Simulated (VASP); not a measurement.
# CoPtO2 (P-1) in VASP: single point with PBEsol

Aim: the single point of CoPtO2 with PBEsol.

Everything below comes from runs of VASP 6.6.1. Logs are shortened: lines on timing, memory, paths and dates and some standing lists are left out, and cuts for length are marked.

### Step 1. The cell of the first run

The typed cell holds 12 atoms: a = 2.810 Å, b = 2.810 Å, c = 17.824 Å, α = 93.42°, β = 83.16°, γ = 120.00°.

### Step 2. Single point, PBEsol (shear of c along a, cell held: +12.0 %, then relaxed in part)

INCAR

```
  PREC = Accurate
  ENCUT = 520
  EDIFF = 1E-6
  ISMEAR = 0
  SIGMA = 0.1
  LREAL = False
  LASPH = True
  NELM = 100
  ALGO = Fast
  ISIF = 2
  LWAVE = False
  LCHARG = False
  GGA = PS
  NBANDS = 58
```

KPOINTS

```
Automatic mesh
0
Gamma
  12 12 2
```

POSCAR

```
CoPtO2
1.0
    2.8101831228      0.0000000000      0.0000000000
   -1.4050915614      2.4336899736      0.0000000000
    2.1235943408      0.0000000000     17.6966195064
Co Pt O
3 3 6
Direct
    0.6666666667      0.3333333333      0.8333333333
    0.3333333333      0.6666666667      0.1666666667
    0.0000000000      0.0000000000      0.5000000000
    0.0000000000      0.0000000000      0.0000000000
    0.6666666667      0.3333333333      0.3333333333
    0.3333333333      0.6666666667      0.6666666667
   -0.0288472315     -0.0007741713      0.8881021794
    0.3621805649      0.6674408380      0.7785644873
    0.6378194351      0.3325591620      0.2214355127
    0.0288472315      0.0007741713      0.1118978206
    0.3044861018      0.6658924954      0.5547688460
    0.6955138982      0.3341075046      0.4452311540
```

Potentials or basis: VASP PAW PBE potentials, release 64 (Co, Pt, O).

Command:

```
$ cat potpaw_PBE.64/Co/POTCAR potpaw_PBE.64/Pt/POTCAR potpaw_PBE.64/O/POTCAR > POTCAR
$ mpirun -np 1 vasp_std > vasp.out
```

OUTCAR:

```text
PREC = Accurate
   ENCUT = 520
   EDIFF = 1E-6
   ISMEAR = 0
   LREAL = False
   LASPH = True
   NELM = 100
   ISIF = 2
   GGA = PS

 ion  position               nearest neighbor table
   1  0.667  0.333  0.833-   8 1.86   7 1.86   8 1.89   7 1.89   8 1.92   7 1.92   6 3.23   4 3.23

   2  0.333  0.667  0.167-   9 1.86  10 1.86   9 1.89  10 1.89   9 1.92  10 1.92   5 3.23   4 3.23

   3  0.000  0.000  0.500-  12 1.86  11 1.86  12 1.89  11 1.89  11 1.92  12 1.92   6 3.23   5 3.23

   4  0.000  0.000  0.000-   7 2.01  10 2.01   1 3.23   2 3.23
   5  0.667  0.333  0.333-   9 2.01  12 2.01   2 3.23   3 3.23
   6  0.333  0.667  0.667-   8 2.01  11 2.01   1 3.23   3 3.23
   7  0.971  0.999  0.888-   1 1.86   1 1.89   1 1.92   4 2.01
   8  0.362  0.667  0.779-   1 1.86   1 1.89   1 1.92   6 2.01
   9  0.638  0.333  0.221-   2 1.86   2 1.89   2 1.92   5 2.01
  10  0.029  0.001  0.112-   2 1.86   2 1.89   2 1.92   4 2.01
  11  0.304  0.666  0.555-   3 1.86   3 1.89   3 1.92   6 2.01
  12  0.696  0.334  0.445-   3 1.86   3 1.89   3 1.92   5 2.01

  LATTYP: Found a base centered monoclinic cell.
 ALAT       =     2.8101831228
 B/A-ratio  =     1.7320508075
 C/A-ratio  =     6.3020567591
 COS(beta)  =    -0.0387685691

  Lattice vectors:

 A1 = (   1.4050915614,  -2.4336899736,   0.0000000000)
 A2 = (   1.4050915614,   2.4336899736,   0.0000000000)
 A3 = (  -0.6865887820,   0.0000000000,  17.6966195064)

Analysis of symmetry for initial positions (statically):
=====================================================================
 Subroutine PRICEL returns following result:

  LATTYP: Found a triclinic cell.
 ALAT       =     2.8101831232
 B/A-ratio  =     1.7320508074
 C/A-ratio  =     3.1697558870
 COS(alpha) =     0.0222508018
 COS(beta)  =     0.3937550046
 COS(gamma) =     0.8660254038

  Lattice vectors:

 A1 = (  -2.8101831232,   0.0000000005,   0.0000000035)
 A2 = (  -4.2152746850,  -2.4336899726,   0.0000000071)
 A3 = (  -3.5074099041,   5.6786099386,   5.8988731700)

   3 primitive cells build up your supercell.

 Routine SETGRP: Setting up the symmetry group for a
 base centered monoclinic supercell.

 Subroutine GETGRP returns: Found  2 space group operations
 (whereof  2 operations were pure point group operations)
 out of a pool of  4 trial point group operations.

The static configuration has the point symmetry S_2 .

[... 139 lines left out ...]
   POTIM  = 0.5000    time-step for ionic-motion
   TEBEG  =    0.0;   TEEND  =   0.0 temperature during run
   PSTRESS=    0.0 pullay stress
   NELECT =      93.0000    total number of electrons
   NUPDOWN=      -1.0000    fix difference up-down
   EMIN   =  10.00;   EMAX   =-10.00  energy-range for DOS
   EFERMI =   0.00;   METHOD = LEGACY
   ISMEAR =     0;   SIGMA  =   0.10  broadening in eV -4-tet -1-fermi 0-gaus
   EFERMI_NEDOS =   21; number of points for ismear=-14 and -15
   IALGO  =     68    algorithm
   IMIX   =      4    mixing-type and parameters
     AMIX     =   0.40;   BMIX     =  1.00
     AMIX_MAG =   1.60;   BMIX_MAG =  1.00
  volume/ion in A,a.u.               =      10.09        68.06
  Fermi-wavevector in a.u.,A,eV,Ry     =   1.499475  2.833596 30.591663  2.248424
  Thomas-Fermi vector in A             =   2.611100
   LORBIT       =      0    0 simple, 1 ext, 2 COOP (PROOUT), +10 PAW based schemes
   GGA     = PS    functional components
   LHFCALC =     F    Hartree Fock is set to
   AEXX    =    0.0000 exact exchange contribution
   IVDW    =     0    specifies the selected vdW correction
   LEPSILON=     F    determine dielectric tensor
   LRPA    =     F    only Hartree local field effects (RPA)
 non-spin polarized calculation
 RMM-DIIS sequential band-by-band and
 Gauss-broadening in eV      SIGMA  =   0.10
  energy-cutoff  :      520.00
  volume of cell :      121.03
 maximum number of plane-waves:      3288
 NGX is ok and might be reduce to    24
   NGX = 11   NGY = 11   NGZ = 65

 number of electron      92.9999989 magnetization

 Free energy of the ion-electron system (eV)
  ---------------------------------------------------
  ext. energy  EPLUGINS =         0.00000000
  ---------------------------------------------------
  free energy    TOTEN  =       -85.72507321 eV

  energy without entropy =      -85.70354603  energy(sigma->0) =      -85.71430962

 E-fermi :   8.8941     XC(G=0): -13.0447

 val. band max:        8.8936470956   @ k =  -0.0833   0.4167   0.5000
 cond. band min:       8.8941154881   @ k =  -0.4167   0.0833  -0.0000
 fundamental gap:      0.0004683925
 Fermi energy:         8.8941044032

 k-point     1 :       0.0000    0.0000    0.0000
  band No.  band energies     occupation
      1     -12.8098      2.00000
      2     -12.6442      2.00000
      3     -12.6442      2.00000
      4     -11.1129      2.00000
      5     -11.1129      2.00000
      6     -10.8368      2.00000
[... 1453 lines left out ...]
     57      12.3962      0.00000
     58      16.1525      0.00000

 [... further k-points ...]

------------------------ aborting loop because EDIFF is reached ----------------------------------------

  FORCE on cell =-STRESS in cart. coord.  units (eV):
  Direction    XX          YY          ZZ          XY          YZ          ZX
  --------------------------------------------------------------------------------------
  -------------------------------------------------------------------------------------
  Total       -0.7652506     -0.4575225     -0.3817324      0.8277195     -0.1014635     -7.6501125
  in kB      -10.1303417     -6.0566553     -5.0533510     10.9573008     -1.3431678   -101.2717271
  external PRESSURE =      -7.0801160 kB  Pullay stress =       0.0000000 kB

 VOLUME and BASIS-vectors are now :
 -----------------------------------------------------------------------------
  energy-cutoff  :      520.00
  volume of cell :      121.03
      direct lattice vectors                 reciprocal lattice vectors
     2.810183123  0.000000000  0.000000000     0.355848696  0.205449340 -0.042701844
    -1.405091561  2.433689974  0.000000000     0.000000000  0.410898681  0.000000000
     2.123594341  0.000000000 17.696619506     0.000000000  0.000000000  0.056507968

 POSITION                                       TOTAL-FORCE (eV/Angst)
 -----------------------------------------------------------------------------------
      3.17475      0.81123     14.74718        -0.000000      0.000000      0.000000
      0.35393      1.62246      2.94944        -0.000000      0.000000      0.000000
      1.06180      0.00000      8.84831        -0.000000      0.000000      0.000000
      0.00000      0.00000      0.00000        -0.000000      0.000000      0.000000
      2.11296      0.81123      5.89887        -0.000000      0.000000      0.000000
      1.41573      1.62246     11.79775        -0.000000      0.000000      0.000000
      3.21108      2.43181     15.71641        -0.003498      0.001573      0.005549
      1.73333      1.62434     13.77796         0.003498     -0.001573     -0.005549
      1.79535      0.80935      3.91866        -0.003498      0.001573      0.005549
      0.31760      0.00188      1.98021         0.003498     -0.001573     -0.005549
      1.09813      1.62058      9.81753        -0.003498      0.001573      0.005549
      2.43056      0.81311      7.87909         0.003498     -0.001573     -0.005549
 -----------------------------------------------------------------------------------
    total drift:                                0.000000      0.000000      0.000000

  FREE ENERGIE OF THE ION-ELECTRON SYSTEM (eV)
  ---------------------------------------------------
  free  energy   TOTEN  =       -85.7250732109 eV

  energy  without entropy=      -85.7035460346  energy(sigma->0) =      -85.71430962
```

OSZICAR:

```text
N       E                     dE             d eps       ncg     rms          rms(c)
DAV:   1     0.106311146411E+04    0.10631E+04   -0.43625E+04 17192   0.182E+03
DAV:   2     0.543172894482E+02   -0.10088E+04   -0.93529E+03 18494   0.485E+02
DAV:   3    -0.919561621499E+02   -0.14627E+03   -0.13477E+03 19016   0.198E+02
[... 11 lines left out ...]
RMM:  15    -0.857251480976E+02   -0.76523E-04   -0.28562E-04 22986   0.680E-02    0.237E-01
RMM:  16    -0.857250880575E+02    0.60040E-04   -0.10962E-04 20422   0.443E-02    0.126E-01
RMM:  17    -0.857250736963E+02    0.14361E-04   -0.57952E-05 21493   0.328E-02    0.506E-02
RMM:  18    -0.857250733873E+02    0.30894E-06   -0.11961E-05 18758   0.146E-02    0.301E-02
RMM:  19    -0.857250732109E+02    0.17640E-06   -0.15797E-06 10518   0.775E-03
   1 F= -.85725073E+02 E0= -.85714310E+02  d E =-.215272E-01
```

Wall time 36 min (1 thread of Oxide Virtual Turin-like, shared host); peak memory 0.83 GiB.

What came out:

| Quantity | Value |
| --- | --- |
| Free energy | -85.7251 eV |
| Pressure | -0.7 GPa |
| Largest force | 0.007 eV/Å |
| Band gap on the k mesh | zero (an odd number of electrons rules out a gap without spin polarisation) |

Forces in eV/Å, atoms in the order of the input:
```
Co   0.000  0.000  0.000
Co   0.000  0.000  0.000
Co   0.000  0.000  0.000
Pt   0.000  0.000  0.000
Pt   0.000  0.000  0.000
Pt   0.000  0.000  0.000
O   -0.003  0.002  0.006
O    0.003 -0.002 -0.006
O   -0.003  0.002  0.006
O    0.003 -0.002 -0.006
O   -0.003  0.002  0.006
O    0.003 -0.002 -0.006
```

Caveat: the cell differs from its parent crystal (shear of c along a, cell held: +12.0 %, then relaxed in part); the PAW data sets were made with another functional, which shifts forces and pressure a little; spin-orbit coupling is left out, which moves the levels of the heavy elements; an odd number of electrons without spin polarisation forces a metal; a magnetic or distorted state may lie lower; the run has no spin polarisation; semilocal functionals often make such compounds metallic where correlation or magnetic order opens a gap, which also shifts bond lengths. Spin polarisation is off, so any magnetic state and its effect on volume and gap are missing.
